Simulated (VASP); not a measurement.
Write the native input for VASP 6.6.1 that does the following.

| Property | Result |
| --- | --- |
| Task | single point |
| Functional | PBEsol |
| Dispersion | D3(BJ) |
| Potentials or basis | VASP PAW PBE potentials, release 64 (Se) |
| Cutoff | 520 eV |
| k mesh | 12 × 12 × 8 |
| Occupations | gaussian, width 0.03 eV |
| Spin | no spin polarisation |
| Dipole correction | no |
| Further INCAR settings | ALGO = Normal; EDIFF = 1e-06; NBANDS = 16 |

The structure of Se lies in POSCAR:

```
Se
1.0
    3.8816618659      0.0000000000      0.0000000000
   -1.9408309330      3.3616177848      0.0000000000
    0.0000000000      0.0000000000      4.7379564736
Se
3
Direct
    0.2610773134      0.0000000000      0.3333333333
    0.0000000000      0.2610773134      0.6666666667
    0.7389226866      0.7389226866      0.0000000000
```

The input as run:

INCAR

```
SYSTEM = Se
PREC = Accurate
ENCUT = 520
EDIFF = 1E-6
ISMEAR = 0
SIGMA = 0.03
LREAL = .False.
LASPH = .True.
NELM = 100
ALGO = Normal
ISIF = 2
LWAVE = .False.
LCHARG = .False.
GGA = PS
IVDW = 12
NBANDS = 16
```

KPOINTS

```
regular mesh
0
Gamma
  12 12 8
  0 0 0
```

Potentials or basis: VASP PAW PBE potentials, release 64 (Se).

The run is started by

```console
$ cat potpaw_PBE.64/Se/POTCAR > POTCAR
$ mpirun -np 1 vasp_std > vasp.out
```

Results of the run:

```
Pressure                   : 10.4 GPa
Largest force              : 0.741 eV/Å
Band gap on the k mesh     : 0.08 eV (least direct gap 0.88 eV)
Dispersion energy per atom : -0.365 eV
```

Caveat: the stress differs along the axes, from 8 to 15 GPa; the PAW data sets were made with another functional, which shifts forces and pressure a little.

Wall time 50 s on 1 thread of AMD EPYC 9R45 96-Core Processor (Zen 5), on a shared host, peak memory 0.22 GiB.
